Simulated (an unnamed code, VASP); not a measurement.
# One calculation of BaMg3H4, two programs

```
CELL_PARAMETERS angstrom
4.71431 0.00000 0.00000
-2.35716 4.08271 0.00000
0.00000 0.00000 15.76909
ATOMIC_POSITIONS crystal
Ba 0.00000 0.00000 0.64874
Mg 0.00000 0.00000 0.17267
Mg 0.33333 0.66667 0.38683
Mg 0.66667 0.33333 0.95851
H 0.00000 0.00000 0.00000
H 0.33333 0.66667 0.21416
H 0.00000 0.00000 0.42832
H 0.66667 0.33333 0.78584
```

Alike in both runs: task relaxation of cell and atoms; functional PBE; k mesh 6 × 6 × 1; occupations gaussian, width 0.1 eV; no spin polarisation.

|  | VASP | unnamed code |
| --- | --- | --- |
| version | VASP 6.6.1 | unnamed code |
| potentials or method | VASP PAW PBE potentials, release 64 (Ba_sv, Mg_sv, H) | scalar-relativistic, plane waves, PAW |
| plane-wave cutoff (eV) | 840 | 420 |
| valence electrons in the cell | 44 | 44 |

```csv
,VASP,unnamed code,unnamed code less VASP
"gap on the k mesh at the Fermi level, each at its own relaxed structure (eV)",none,none,-
relaxed volume (Å³/atom),17.25,17.07,-0.187
relaxed length of the cell vector where the two differ most in proportion (Å),10.220,10.025,-0.1950
```

A gap of «none» marks a metal or a gap that the smearing closes.

The k mesh is coarse, so the values compare programs but aren't converged. Neither program's run includes spin-orbit coupling. Noted on VASP's run: the volume moved by over 15 %.

Time and hardware:

|  | VASP | unnamed code |
| --- | --- | --- |
| wall time | not given | 96 s |
| run on | 1 core | 1 thread |
| processor | Intel Xeon Platinum 8559C (Emerald Rapids) | Intel Xeon at 2.7 GHz |
| launch command | `mpirun -np 1 vasp_std > vasp.out` | `dft run input.yaml --threads 1 --pin off --max-ram 2560MiB --backend cpu --events-out ev --progress --plain --runs-dir out` |

Each run was timed once on a shared host, so it is rough. The unnamed code's time covers its whole relaxation, of 13 steps. The unnamed code was a development build.
